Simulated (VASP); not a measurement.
# Si5N (F-43m) in VASP: single point with PBE

Aim: the single point of Si5N with PBE.

Program: VASP 6.6.1. These are calculated values, not measurements. Logs are shortened: lines on timing, memory, paths and dates and some standing lists are left out, and cuts for length are marked.

### Step 1. The cell of the first run

Symmetry: F-43m, No. 216, cubic system. Conventional cell: a = 7.186 Å, b = 7.186 Å, c = 7.186 Å, α = 90.00°, β = 90.00°, γ = 90.00°. Within 3.1 Å of Si (site symmetry 3m) lie 9 Si at 2.16 to 2.95 Å and 3 N at 3.03 Å. Within 3.9 Å of Si (site symmetry -43m) lie 12 Si at 2.95 Å and 4 N at 3.11 Å. N (site symmetry -43m) has 16 Si at 3.03 to 3.11 Å within 4.0 Å.

The cell was generated, and may not be a known phase.

### Step 2. Single point, PBE

Input file INCAR:

```
PREC = Accurate
ENCUT = 600
EDIFF = 1E-6
ISMEAR = 0
SIGMA = 0.1
LREAL = False
LASPH = True
NELM = 120
ALGO = Normal
ISIF = 2
LWAVE = False
LCHARG = False
GGA = PE
NBANDS = 22
GGA_COMPAT = False
```

Input file KPOINTS:

```
regular mesh
0
Gamma
  4 4 4
```

Input file POSCAR:

```
Si5N
1.0
    0.0000000000      3.5932414500      3.5932414500
    3.5932414500      0.0000000000      3.5932414500
    3.5932414500      3.5932414500      0.0000000000
Si N
5 1
Direct
    0.8563785200      0.8563785200      0.8563785200
    0.8563785200      0.8563785200      0.4308644400
    0.8563785200      0.4308644400      0.8563785200
    0.4308644400      0.8563785200      0.8563785200
    0.5000000000      0.5000000000      0.5000000000
    0.2500000000      0.2500000000      0.2500000000
```

Potentials or basis: VASP PAW PBE potentials, release 64 (Si, N).

The run is started by

```
cat potpaw_PBE.64/Si/POTCAR potpaw_PBE.64/N/POTCAR > POTCAR
mpirun -np 1 vasp_std > vasp.out
```

OUTCAR:

```text
PREC = Accurate
   ENCUT = 600
   EDIFF = 1E-6
   ISMEAR = 0
   LREAL = False
   LASPH = True
   NELM = 120
   ISIF = 2
   GGA = PE

 ion  position               nearest neighbor table
   1  0.856  0.856  0.856-   2 2.16   3 2.16   4 2.16   4 2.92   3 2.92   2 2.92   5 2.95   5 2.95
                             5 2.95
   2  0.856  0.856  0.431-   1 2.16   3 2.16   4 2.16   3 2.92   4 2.92   1 2.92   5 2.95   5 2.95
                             5 2.95
   3  0.856  0.431  0.856-   1 2.16   2 2.16   4 2.16   4 2.92   2 2.92   1 2.92   5 2.95   5 2.95
                             5 2.95
   4  0.431  0.856  0.856-   1 2.16   2 2.16   3 2.16   3 2.92   2 2.92   1 2.92   5 2.95   5 2.95
                             5 2.95
   5  0.500  0.500  0.500-   2 2.95   3 2.95   4 2.95   1 2.95   3 2.95   4 2.95   1 2.95   2 2.95
                             4 2.95   1 2.95   2 2.95   3 2.95
   6  0.250  0.250  0.250-

  LATTYP: Found a face centered cubic cell.
 ALAT       =     7.1864829000

  Lattice vectors:

 A1 = (   0.0000000000,   3.5932414500,   3.5932414500)
 A2 = (   3.5932414500,   0.0000000000,   3.5932414500)
 A3 = (   3.5932414500,   3.5932414500,   0.0000000000)

Analysis of symmetry for initial positions (statically):
=====================================================================
 Subroutine PRICEL returns:
 Original cell was already a primitive cell.

 Routine SETGRP: Setting up the symmetry group for a
 face centered cubic supercell.

 Subroutine GETGRP returns: Found 24 space group operations
 (whereof 24 operations were pure point group operations)
 out of a pool of 48 trial point group operations.

The static configuration has the point symmetry T_d .

Analysis of symmetry for dynamics (positions and initial velocities):
=====================================================================
 Subroutine PRICEL returns:
 Original cell was already a primitive cell.

 Routine SETGRP: Setting up the symmetry group for a
 face centered cubic supercell.

 Subroutine GETGRP returns: Found 24 space group operations
 (whereof 24 operations were pure point group operations)
 out of a pool of 48 trial point group operations.

The dynamic configuration has the point symmetry T_d .

 Subroutine INISYM returns: Found 24 space group operations
 (whereof 24 operations are pure point group operations),
 and found     1 'primitive' translations

----------------------------------------------------------------------------------------

[... 87 lines left out ...]
   IBRION =     -1    ionic relax: 0-MD 1-quasi-New 2-CG
   NFREE  =      0    steps in history (QN), initial steepest desc. (CG)
   ISIF   =      2    stress and relaxation
   ISYM   =      2    0-nonsym 1-usesym 2-fastsym
   POTIM  = 0.5000    time-step for ionic-motion
   TEBEG  =    0.0;   TEEND  =   0.0 temperature during run
   PSTRESS=    0.0 pullay stress
   NELECT =      25.0000    total number of electrons
   NUPDOWN=      -1.0000    fix difference up-down
   EMIN   =  10.00;   EMAX   =-10.00  energy-range for DOS
   EFERMI =   0.00;   METHOD = LEGACY
   ISMEAR =     0;   SIGMA  =   0.10  broadening in eV -4-tet -1-fermi 0-gaus
   EFERMI_NEDOS =   21; number of points for ismear=-14 and -15
   IALGO  =     38    algorithm
   IMIX   =      4    mixing-type and parameters
     AMIX     =   0.40;   BMIX     =  1.00
     AMIX_MAG =   1.60;   BMIX_MAG =  1.00
  volume/ion in A,a.u.               =      15.46       104.36
  Fermi-wavevector in a.u.,A,eV,Ry     =   1.057365  1.998131 15.211608  1.118022
  Thomas-Fermi vector in A             =   2.192636
   LORBIT       =      0    0 simple, 1 ext, 2 COOP (PROOUT), +10 PAW based schemes
   GGA     = PE    functional components
   LHFCALC =     F    Hartree Fock is set to
   AEXX    =    0.0000 exact exchange contribution
   IVDW    =     0    specifies the selected vdW correction
   LEPSILON=     F    determine dielectric tensor
   LRPA    =     F    only Hartree local field effects (RPA)
 non-spin polarized calculation
 Gauss-broadening in eV      SIGMA  =   0.10
  energy-cutoff  :      600.00
  volume of cell :       92.79
 maximum number of plane-waves:      3138
 NGX is ok and might be reduce to    42

 number of electron      25.0000000 magnetization

 Free energy of the ion-electron system (eV)
  ---------------------------------------------------
  ext. energy  EPLUGINS =         0.00000000
  ---------------------------------------------------
  free energy    TOTEN  =       -24.90721654 eV

  energy without entropy =      -24.88512270  energy(sigma->0) =      -24.89616962

 E-fermi :   7.3083     XC(G=0): -10.5271

 val. band max:        7.0284677348   @ k =   0.5000   0.2500   0.0000
 cond. band min:       7.3099851774   @ k =   0.5000   0.2500   0.0000
 fundamental gap:      0.2815174425
 Fermi energy:         7.3083402591

 k-point     1 :       0.0000    0.0000    0.0000
  band No.  band energies     occupation
      1      -7.3155      2.00000
      2      -4.5546      2.00000
      3       0.4925      2.00000
      4       1.2088      2.00000
      5       1.2088      2.00000
      6       1.2088      2.00000
[... 189 lines left out ...]
     21      12.4392      0.00000
     22      12.9350      0.00000

------------------------ aborting loop because EDIFF is reached ----------------------------------------

  FORCE on cell =-STRESS in cart. coord.  units (eV):
  Direction    XX          YY          ZZ          XY          YZ          ZX
  --------------------------------------------------------------------------------------
  -------------------------------------------------------------------------------------
  Total        5.5699616      5.5699616      5.5699616      0.0000000     -0.0000000     -0.0000000
  in kB       96.1775218     96.1775218     96.1775218      0.0000000     -0.0000000     -0.0000000
  external PRESSURE =      96.1775218 kB  Pullay stress =       0.0000000 kB

 VOLUME and BASIS-vectors are now :
 -----------------------------------------------------------------------------
  energy-cutoff  :      600.00
  volume of cell :       92.79
      direct lattice vectors                 reciprocal lattice vectors
     0.000000000  3.593241450  3.593241450    -0.139150126  0.139150126  0.139150126
     3.593241450  0.000000000  3.593241450     0.139150126 -0.139150126  0.139150126
     3.593241450  3.593241450  0.000000000     0.139150126  0.139150126 -0.139150126

 POSITION                                       TOTAL-FORCE (eV/Angst)
 -----------------------------------------------------------------------------------
      6.15435      6.15435      6.15435         4.346252      4.346252      4.346252
      4.62537      4.62537      6.15435        -4.346252     -4.346252      4.346252
      4.62537      6.15435      4.62537        -4.346252      4.346252     -4.346252
      6.15435      4.62537      4.62537         4.346252     -4.346252     -4.346252
      3.59324      3.59324      3.59324        -0.000000     -0.000000      0.000000
      1.79662      1.79662      1.79662        -0.000000     -0.000000      0.000000
 -----------------------------------------------------------------------------------
    total drift:                               -0.000000     -0.000000     -0.000000

  FREE ENERGIE OF THE ION-ELECTRON SYSTEM (eV)
  ---------------------------------------------------
  free  energy   TOTEN  =       -24.9072165375 eV

  energy  without entropy=      -24.8851227017  energy(sigma->0) =      -24.89616962
```

It took 28 s on 1 thread of Intel Xeon 8481C, shared host; peak memory 0.24 GiB.

What came out:

```
Free energy            : -24.9072 eV
Pressure               : 9.6 GPa
Largest force          : 7.528 eV/Å
Band gap on the k mesh : zero (an odd number of electrons rules out a gap without spin polarisation)
```

Forces in eV/Å, atoms in the order of the input:
```
Si   4.346  4.346  4.346
Si  -4.346 -4.346  4.346
Si  -4.346  4.346 -4.346
Si   4.346 -4.346 -4.346
Si   0.000  0.000  0.000
N    0.000  0.000  0.000
```

Levels at points of the mesh, in eV from the Fermi level:
| k point | band 10 | band 11 | band 12 | band 13 | band 14 | band 15 |
| --- | --- | --- | --- | --- | --- | --- |
| (0.00, 0.00, 0.00) | -3.77 | -1.77 | -1.77 | -1.77 | -1.49 | -1.49 |
| (0.50, 0.00, 0.00) | -1.46 | -0.63 | -0.63 | 0.58 | 0.58 | 0.71 |
| (0.50, 0.50, 0.00) | -1.07 | -0.36 | 0.10 | 0.33 | 0.54 | 0.54 |

Caveat: the k points lie up to 0.38 Å⁻¹ apart, too coarse for converged energies and pressures of a metal; an odd number of electrons without spin polarisation forces a metal; a magnetic or distorted state may lie lower.

The gap in the log of VASP goes by the Fermi energy; the results here count the filled bands.